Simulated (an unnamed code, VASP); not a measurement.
**ZrTa2: VASP beside the unnamed code**

```
CELL_PARAMETERS angstrom
-2.44583 2.44599 2.88400
2.44583 -2.44599 2.88400
2.44583 2.44599 -2.88400
ATOMIC_POSITIONS crystal
Zr 0.00000 0.00000 0.00000
Ta 0.25001 0.75001 0.50000
Ta 0.74999 0.24999 0.50000
```

Alike in both runs: functional PBE; k mesh 14 × 14 × 14; occupations gaussian, width 0.1 eV; no spin polarisation.

The unnamed code relaxed the structure, and its values are those at the end. VASP's run is a single point on that final structure, the one shown.

```csv
,VASP,unnamed code
version,VASP 6.6.1,unnamed code
potentials or method,"VASP PAW PBE potentials, release 64 (Zr_sv, Ta_pv)","scalar-relativistic, plane waves, PAW"
plane-wave cutoff (eV),520,420
valence electrons in the cell,34,38
```

|  | VASP | unnamed code | unnamed code less VASP |
| --- | --- | --- | --- |
| gap on the k mesh at the Fermi level (eV) | none | none | - |
| pressure (GPa) | 0.0 | 0.0 | -0.02 |

A gap of «none» marks a metal or a gap that the smearing closes. VASP's potentials hold 34 valence electrons a cell and the unnamed code's 38, so a difference there can come from the potentials and not from the codes.

Neither program's run includes spin-orbit coupling.

How long it took:

|  | VASP | unnamed code |
| --- | --- | --- |
| wall time | not given | 246 s |
| run on | 1 core | 1 thread |
| processor | Intel Xeon 6975P-C (Granite Rapids) | Arm Neoverse V1 |
| launch command | `mpirun -np 1 vasp_std > vasp.out` | `dft run input.yaml --threads 1 --pin off --max-ram 2560MiB --backend cpu --events-out ev --progress --plain --runs-dir out` |

Each time is that of a single run on a shared host, so it is rough. The unnamed code's time covers its whole relaxation, of 6 steps. The unnamed code was a development build.
